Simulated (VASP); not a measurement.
# Si12CN14 (a cell with a defect) in VASP: notebook, part 3 of 3

VASP 6.6.1.

### 4 Single point, PBE

File INCAR:

```
SYSTEM = Si12CN14
ALGO     = Normal         ! electronic algorithm
EDIFF    = 1E-6           ! SCF threshold, eV
ENCUT    = 520            ! plane-wave cutoff, eV
GGA      = PE             ! functional
GGA_COMPAT= .False.      
ISIF     = 2              ! what is computed and relaxed
ISMEAR   = 0              ! smearing method
LASPH    = .True.         ! aspherical terms in the spheres
LCHARG   = .False.        ! write CHGCAR
LREAL    = .False.        ! projectors in reciprocal space
LWAVE    = .False.        ! write WAVECAR
NBANDS   = 80             ! bands
NELECT   = 124.0        
NELM     = 120            ! most SCF steps
PREC     = Accurate       ! precision mode
SIGMA    = 0.02           ! smearing width, eV
```

File KPOINTS:

```
k-points
0
Gamma
  2 2 2
  0 0 0
```

File POSCAR:

```
Si12CN14
1.0
    7.5585000000      0.0000000000      0.0000000000
   -3.7792500000      6.5458530000      0.0000000000
    0.0000000000      0.0000000000      5.7710000000
Si N C
12 14 1
Direct
    0.1635677491      0.7625832722      0.1121779588
    0.3686987404      0.1344633007      0.4162685843
    0.2486674702      0.4115660709      0.1285200139
    0.8376057879      0.2389250110      0.3764098077
    0.6038670337      0.8276091748      0.1255908855
    0.7383111971      0.5596830543      0.3700528505
    0.1455003142      0.8185579481      0.5958514989
    0.4066574393      0.1628035338      0.8603933460
    0.2535919839      0.4464102692      0.6270732975
    0.8445421989      0.2389583145      0.8785572691
    0.6082504738      0.8423679847      0.6249374458
    0.7513311231      0.5784558559      0.8739327673
    0.3185376674      0.0251004720      0.1263527985
    0.3049266773      0.3333408190      0.3859630913
    0.9863272664      0.3164669295      0.1280469589
    0.7186569890      0.9751341804      0.3685162017
    0.6665019678      0.6373042597      0.1234643909
   -0.0009323665      0.6699870895      0.3518549645
    0.3384247990      0.6730200021      0.1228317449
    0.6463300472      0.3003399251      0.3858088719
    0.3054612860      0.3347003057      0.8717757754
    0.9834745906      0.3168699328      0.6264226304
    0.7198016803      0.9757240195      0.8820778028
    0.6760529989      0.6487227868      0.6209079882
    0.0126346356      0.7109444713      0.8636333391
    0.6728018571      0.3243071606      0.8903008144
    0.3514048631     -0.2324311285      0.6305711315
```

Potentials or basis: VASP PAW PBE potentials, release 64 (Si, N, C).

Run with:

```bash
> cat potpaw_PBE.64/Si/POTCAR potpaw_PBE.64/N/POTCAR potpaw_PBE.64/C/POTCAR > POTCAR
> mpirun -np 1 vasp_std > vasp.out
```

OUTCAR:

```text
SYSTEM = Si12CN14
   EDIFF = 1E-6
   ENCUT = 520
   GGA = PE
   ISIF = 2
   ISMEAR = 0
   LASPH = .True.
   LREAL = .False.
   NELECT = 124.0
   NELM = 120
   PREC = Accurate

 ion  position               nearest neighbor table
   1  0.164  0.763  0.112-  13 1.73  25 1.75  18 1.75  19 1.76   7 2.84   2 3.00   8 3.01   7 3.02
                             3 3.03  12 3.03   5 3.11
   2  0.369  0.134  0.416-  14 1.80  13 1.82  20 1.84   7 2.37   8 2.58   1 3.00   6 3.04   9 3.14
                             3 3.14
   3  0.249  0.412  0.129-  21 1.72  14 1.73  15 1.74  19 1.74   9 2.89   9 2.90   5 2.94  10 3.02
                             1 3.03   4 3.06   8 3.10   2 3.14
[... 882 lines left out ...]
  in kB      187.1511748    171.4054394    190.9652985     47.5752919     41.6404551     10.2528232
  external PRESSURE =     183.1739709 kB  Pullay stress =       0.0000000 kB

 VOLUME and BASIS-vectors are now :
 -----------------------------------------------------------------------------
  energy-cutoff  :      520.00
  volume of cell :      285.53
      direct lattice vectors                 reciprocal lattice vectors
     7.558500000  0.000000000  0.000000000     0.132301383  0.076384239  0.000000000
    -3.779250000  6.545853000  0.000000000     0.000000000  0.152768478  0.000000000
     0.000000000  0.000000000  5.771000000     0.000000000  0.000000000  0.173280194

 POSITION                                       TOTAL-FORCE (eV/Angst)
 -----------------------------------------------------------------------------------
     -1.64567      4.99176      0.64738        -0.001041      0.091604     -0.034845
      2.27864      0.88018      2.40229        -0.293037      0.248306     -0.010057
      0.32414      2.69405      0.74169        -0.079092      0.114251      0.053813
      5.42809      1.56397      2.17226         0.015407      0.077484      0.007219
      1.43659      5.41741      0.72479        -0.099151      0.013241     -0.002101
      3.46534      3.66360      2.13558        -0.035047      0.038093     -0.011302
[... 19 lines left out ...]
      3.85974      2.12287      5.13793         0.028093      0.181007      0.112222
     -0.24474      5.02439      3.63903         0.865684     -3.456608     -0.246760
 -----------------------------------------------------------------------------------
    total drift:                                0.000045     -0.000122     -0.000146

  FREE ENERGIE OF THE ION-ELECTRON SYSTEM (eV)
  ---------------------------------------------------
  free  energy   TOTEN  =      -194.3828419827 eV

  energy  without entropy=     -194.3828419827  energy(sigma->0) =     -194.38284198
```

stdout:

```text
POSCAR found type information on POSCAR SiN C
 POSCAR found :  3 types and      27 ions
 scaLAPACK will be used
 -----------------------------------------------------------------------------
|                                                                             |
|                                                                             |
|     You have a (more or less) 'large supercell' and for larger cells it     |
|     might be more efficient to use real-space projection operators.         |
|     Therefore, try LREAL= Auto in the INCAR file.                           |
|     Mind: For very accurate calculation, you might also keep the            |
|     reciprocal projection scheme (i.e. LREAL=.FALSE.).                      |
|                                                                             |
 -----------------------------------------------------------------------------

 LDA part: xc-table for (Slater+PW92), standard interpolation
 POSCAR, INCAR and KPOINTS ok, starting setup
 FFT: planning ... GRIDC
 FFT: planning ... GRID_SOFT
 FFT: planning ... GRID
 WAVECAR not read
 entering main loop
 the old and the new charge density differ
 old charge density:   122.00000 new  124.00000
    0.401E+01
```

Run time: 5.5 min. Hardware: 1 thread of AMD EPYC 7R43 (Zen 3), shared host; peak memory 0.4 GiB.

What came out:

```
Free energy   : -194.3828 eV
Largest force : 3.572 eV/Å
```

Forces on the atoms (eV/Å):
```
Si  -0.001  0.092 -0.035
Si  -0.293  0.248 -0.010
Si  -0.079  0.114  0.054
Si   0.015  0.077  0.007
Si  -0.099  0.013 -0.002
Si  -0.035  0.038 -0.011
Si   0.943 -0.305 -0.144
Si  -0.206  0.442  0.097
Si  -0.346  0.735  0.122
Si  -0.008  0.092  0.011
Si   0.185  0.029 -0.056
Si   0.036  0.166 -0.010
N   -0.022  0.123  0.018
N   -0.166  0.225  0.187
N   -0.015  0.028  0.011
N   -0.090  0.132  0.015
N   -0.018  0.105 -0.013
N   -0.107  0.073 -0.090
N   -0.053  0.053  0.105
N   -0.073 -0.039  0.075
N   -0.168  0.302  0.004
N   -0.052  0.088  0.011
N   -0.203  0.096 -0.066
N   -0.027  0.009 -0.018
N   -0.011  0.337 -0.127
N    0.028  0.181  0.112
C    0.866 -3.457 -0.247
```

Caveat: the k points lie up to 0.54 Å⁻¹ apart; the cell carries a net charge on a neutralising background, which shifts energy and pressure; the cell is charged against a uniform background, so pressure and absolute levels hang on convention.
